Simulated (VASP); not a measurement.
# Sn (I4_1/amd) in VASP: further runs, part 2 of 3

VASP 6.6.1.

## (3) Electric field gradients, LDA (27.32 Å³/atom)

This run uses another cell than the first one, of 27.32 Å³/atom.

The input, INCAR:

```
SYSTEM = Sn
PREC = Accurate
ENCUT = 520
EDIFF = 1E-8
ISMEAR = -1
SIGMA = 0.05
LREAL = .False.
LASPH = .True.
NELM = 80
ALGO = Normal
ISIF = 2
LWAVE = .False.
LCHARG = .False.
GGA = CA
LEFG = .True.
NBANDS = 21
```

The input, KPOINTS:

```
regular mesh
0
Gamma
  15 15 15
  0 0 0
```

The input, POSCAR:

```
Sn
1.0
   -2.9255372805      2.9255372805      1.5959345903
    2.9255372805     -2.9255372805      1.5959345903
    2.9255372805      2.9255372805     -1.5959345903
Sn
2
Direct
    0.0000000000      0.0000000000      0.0000000000
    0.7500000000      0.2500000000      0.5000000000
```

Potentials or basis: VASP PAW LDA potentials, release 64 (Sn_d).

On the command line:

```console
$ cat potpaw_LDA.64/Sn_d/POTCAR > POTCAR
$ mpirun -np 1 vasp_std > vasp.out
```

OUTCAR:

```text
SYSTEM = Sn
   PREC = Accurate
   ENCUT = 520
   EDIFF = 1E-8
   ISMEAR = -1
   LREAL = .False.
   LASPH = .True.
   NELM = 80
   ISIF = 2
   GGA = CA

 ion  position               nearest neighbor table
   1  0.000  0.000  0.000-   2 3.03   2 3.03   2 3.03   2 3.03
   2  0.750  0.250  0.500-   1 3.03   1 3.03   1 3.03   1 3.03

  LATTYP: Found a body centered tetragonal cell.
 ALAT       =     5.8510745610
 C/A-ratio  =     0.5455184594

  Lattice vectors:

 A1 = (  -2.9255372805,   2.9255372805,   1.5959345903)
 A2 = (   2.9255372805,  -2.9255372805,   1.5959345903)
 A3 = (   2.9255372805,   2.9255372805,  -1.5959345903)

Analysis of symmetry for initial positions (statically):
=====================================================================
 Subroutine PRICEL returns:
 Original cell was already a primitive cell.

 Routine SETGRP: Setting up the symmetry group for a
 body centered tetragonal supercell.

 Subroutine GETGRP returns: Found 16 space group operations
 (whereof  8 operations were pure point group operations)
 out of a pool of 16 trial point group operations.

The static configuration has the point symmetry D_2d.
 The point group associated with its full space group is D_4h.

Analysis of symmetry for dynamics (positions and initial velocities):
=====================================================================
 Subroutine PRICEL returns:
 Original cell was already a primitive cell.

 Routine SETGRP: Setting up the symmetry group for a
 body centered tetragonal supercell.

 Subroutine GETGRP returns: Found 16 space group operations
 (whereof  8 operations were pure point group operations)
 out of a pool of 16 trial point group operations.

The dynamic configuration has the point symmetry D_2d.
 The point group associated with its full space group is D_4h.

 Subroutine INISYM returns: Found 16 space group operations
 (whereof  8 operations are pure point group operations),
 and found     1 'primitive' translations

----------------------------------------------------------------------------------------

                                     Primitive cell

  volume of cell :      54.6369

  direct lattice vectors                    reciprocal lattice vectors
    -2.925537280  2.925537280  1.595934590     0.000000000  0.170908777  0.313296048
     2.925537280 -2.925537280  1.595934590     0.170908777  0.000000000  0.313296048
     2.925537280  2.925537280 -1.595934590     0.170908777  0.170908777  0.000000000

  length of vectors
     4.434472232  4.434472232  4.434472232     0.356881246  0.356881246  0.241701511

  position of ions in fractional coordinates (direct lattice)
     0.000000000  0.000000000  0.000000000
     0.750000000  0.250000000  0.500000000

  ion indices of the primitive-cell ions
   primitive index   ion index
                 1           1
                 2           2

----------------------------------------------------------------------------------------

 KPOINTS: regular mesh
[... 68 lines left out ...]
   EDIFF  = 0.1E-07   stopping-criterion for ELM
   LREAL  =      F    real-space projection
   EDIFFG = 0.1E-06   stopping-criterion for IOM
   NSW    =      0    number of steps for IOM
   IBRION =     -1    ionic relax: 0-MD 1-quasi-New 2-CG
   NFREE  =      0    steps in history (QN), initial steepest desc. (CG)
   ISIF   =      2    stress and relaxation
   ISYM   =      2    0-nonsym 1-usesym 2-fastsym
   POTIM  = 0.5000    time-step for ionic-motion
   TEBEG  =    0.0;   TEEND  =   0.0 temperature during run
   PSTRESS=    0.0 pullay stress
   NELECT =      28.0000    total number of electrons
   NUPDOWN=      -1.0000    fix difference up-down
   EMIN   =  10.00;   EMAX   =-10.00  energy-range for DOS
   EFERMI =   0.00;   METHOD = LEGACY
   ISMEAR =    -1;   SIGMA  =   0.05  broadening in eV -4-tet -1-fermi 0-gaus
   EFERMI_NEDOS =   21; number of points for ismear=-14 and -15
   IALGO  =     38    algorithm
   IMIX   =      4    mixing-type and parameters
     AMIX     =   0.40;   BMIX     =  1.00
     AMIX_MAG =   1.60;   BMIX_MAG =  1.00
  volume/ion in A,a.u.               =      27.32       184.35
  Fermi-wavevector in a.u.,A,eV,Ry     =   1.310083  2.475697 23.351907  1.716317
  Thomas-Fermi vector in A             =   2.440637
   LORBIT       =      0    0 simple, 1 ext, 2 COOP (PROOUT), +10 PAW based schemes
   GGA     = CA    functional components
   LHFCALC =     F    Hartree Fock is set to
   AEXX    =    0.0000 exact exchange contribution
   IVDW    =     0    specifies the selected vdW correction
   LEPSILON=     F    determine dielectric tensor
   LRPA    =     F    only Hartree local field effects (RPA)
 non-spin polarized calculation
  energy-cutoff  :      520.00
  volume of cell :       54.64
 maximum number of plane-waves:      1494
 NGX is ok and might be reduce to    36

 number of electron      27.9999996 magnetization

 Free energy of the ion-electron system (eV)
  ---------------------------------------------------
  ext. energy  EPLUGINS =         0.00000000
  ---------------------------------------------------
  free energy    TOTEN  =        -8.96526757 eV

  energy without entropy =       -8.95755413  energy(sigma->0) =       -8.96141085

 E-fermi :   7.6054     XC(G=0): -10.5155

 val. band max:        7.5961660091   @ k =  -0.1333  -0.2000   0.1333
 cond. band min:       7.6076783923   @ k =  -0.2000   0.2000   0.0667
 fundamental gap:      0.0115123831
 Fermi energy:         7.6054058761

 k-point     1 :       0.0000    0.0000    0.0000
  band No.  band energies     occupation
      1     -13.9259      2.00000
      2     -13.8406      2.00000
      3     -13.7984      2.00000
      4     -13.7860      2.00000
      5     -13.6384      2.00000
      6     -13.6384      2.00000
[... 565 lines left out ...]
     20      14.7945      0.00000
     21      15.6673      0.00000

 [... further k-points ...]
[... 5 lines left out ...]
  --------------------------------------------------------------------------------------
  -------------------------------------------------------------------------------------
  Total       -0.6774419     -0.6774419     -0.9947320      0.0000000      0.0000000      0.0000000
  in kB      -19.8653516    -19.8653516    -29.1695882      0.0000000      0.0000000      0.0000000
  external PRESSURE =     -22.9667638 kB  Pullay stress =       0.0000000 kB

 VOLUME and BASIS-vectors are now :
 -----------------------------------------------------------------------------
  energy-cutoff  :      520.00
  volume of cell :       54.64
      direct lattice vectors                 reciprocal lattice vectors
    -2.925537280  2.925537280  1.595934590     0.000000000  0.170908777  0.313296048
     2.925537280 -2.925537280  1.595934590     0.170908777  0.000000000  0.313296048
     2.925537280  2.925537280 -1.595934590     0.170908777  0.170908777  0.000000000

 POSITION                                       TOTAL-FORCE (eV/Angst)
 -----------------------------------------------------------------------------------
      0.00000      0.00000      0.00000         0.000000     -0.000000     -0.000000
      0.00000      2.92554      0.79797        -0.000000      0.000000      0.000000
 -----------------------------------------------------------------------------------
    total drift:                               -0.000000      0.000000     -0.000000

  FREE ENERGIE OF THE ION-ELECTRON SYSTEM (eV)
  ---------------------------------------------------
  free  energy   TOTEN  =        -8.9652675670 eV

  energy  without entropy=       -8.9575541345  energy(sigma->0) =       -8.96141085

 Electric field gradients (V/A^2)
---------------------------------------------------------------------
 ion       V_xx      V_yy      V_zz      V_xy      V_xz      V_yz
---------------------------------------------------------------------
   1     -22.286   -22.286    44.573     0.001     0.001     0.001
   2     -22.286   -22.286    44.573     0.001     0.001     0.001
---------------------------------------------------------------------

 Electric field gradients after diagonalization (V/A^2)
 (convention: |V_zz| > |V_xx| > |V_yy|)
----------------------------------------------------------------------
 ion       V_xx      V_yy      V_zz     asymmetry (V_yy - V_xx)/ V_zz
----------------------------------------------------------------------
   1     -22.288   -22.285    44.573       0.000
   2     -22.288   -22.285    44.573       0.000
----------------------------------------------------------------------

           NMR quadrupolar parameters

 Cq : quadrupolar parameter    Cq=e*Q*V_zz/h
 eta: asymmetry parameters     (V_yy - V_xx)/ V_zz
 Q  : nuclear electric quadrupole moment in mb (millibarn)
----------------------------------------------------------------------
 ion       Cq(MHz)       eta       Q (mb)
----------------------------------------------------------------------
   1       0.108       0.000       1.000
   2       0.108       0.000       1.000
----------------------------------------------------------------------
```

stdout:

```text
POSCAR found type information on POSCAR Sn
 POSCAR found :  1 types and       2 ions
 scaLAPACK will be used
 LDA part: xc-table for (Slater(with rela. corr.)+CA(PZ))
 , standard interpolation
 POSCAR, INCAR and KPOINTS ok, starting setup
 FFT: planning ... GRIDC
 FFT: planning ... GRID_SOFT
 FFT: planning ... GRID
 WAVECAR not read
 entering main loop
ion   1

ion   2
```

Wall time 3.7 min (1 thread of Intel Xeon Platinum 8259CL at 2.50GHz (Skylake/Cascade Lake), shared host); peak memory 0.36 GiB.

What came out:

| Property | Result |
| --- | --- |
| Free energy | -8.9653 eV |
| Pressure | -2.3 GPa |
| Band gap on the k mesh | zero (bands 14 and 15 overlap by 4.22 eV) |
| Largest electric field gradient by atom | Sn +44.6 V/Å² |

Stress tensor (GPa, compression positive):
```
-1.99  0.00  0.00
 0.00 -1.99  0.00
 0.00  0.00 -2.92
```

Electric field gradients, principal values (V/Å²):
```
atom    least   middle  greatest (by size)
1 Sn  -22.285  -22.288              44.573
2 Sn  -22.285  -22.288              44.573
```

Caveat: without QUAD_EFG the Cq values of the log hold for a quadrupole moment of 1 mb, not for the nuclei; spin-orbit coupling is left out, which moves the levels of the heavy elements.

(Continued in part 3 of 3.)
